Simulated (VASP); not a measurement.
Input of a VASP 6.6.1 run:

File POSCAR:

```
Ti
1.0
    2.9283755586      0.0000000000      0.0000000000
   -1.4641877793      2.5360476255      0.0000000000
    0.0000000000      0.0000000000      4.4828758224
Ti
2
Direct
    0.6666666667      0.3333333333      0.7500000000
    0.3333333333      0.6666666667      0.2500000000
```

The input INCAR.step1:

```
ALGO = Normal
EDIFF = 1E-5
ENCUT = 520
GGA = PE
ISIF = 2
ISMEAR = -1
LASPH = True
LCHARG = False
LREAL = False
LWAVE = True
NBANDS = 19
NELM = 80
PREC = Accurate
SIGMA = 0.05
```

The input INCAR.step2:

```
AEXX = 0.25
ALGO = Normal
EDIFF = 1E-7
ENCUT = 520
GGA = PS
HFSCREEN = 0.207
ISIF = 2
ISMEAR = -1
ISTART = 1
LASPH = True
LCHARG = False
LHFCALC = True
LREAL = False
LWAVE = False
NBANDS = 19
NELM = 80
PREC = Accurate
PRECFOCK = Normal
SIGMA = 0.05
```

The input KPOINTS:

```
k-points
0
Gamma
  5 5 3
```

Potentials or basis: VASP PAW PBE potentials, release 64 (Ti_sv).

Launch:

```bash
$ cat potpaw_PBE.64/Ti_sv/POTCAR > POTCAR
$ cp INCAR.step1 INCAR
$ mpirun -np 1 vasp_std > vasp.out
$ cp INCAR.step2 INCAR
$ mpirun -np 1 vasp_std > vasp.out
```

Q: What does it give for the band gap on the k mesh?

A: Zero (bands 12 and 13 overlap by 1.00 eV).

Q: What does it give for the pressure?

A: -0.6 GPa.

Caveat: the k points lie up to 0.50 Å⁻¹ apart, too coarse for converged energies and pressures of a metal; the PAW data sets were made with another functional, which shifts forces and pressure a little.

Run time: the VASP run behind this (2 atoms in its input) took 45 min (wall time) on one MPI rank of Intel Xeon 8259CL. The host was shared with other jobs, which can slow a run.
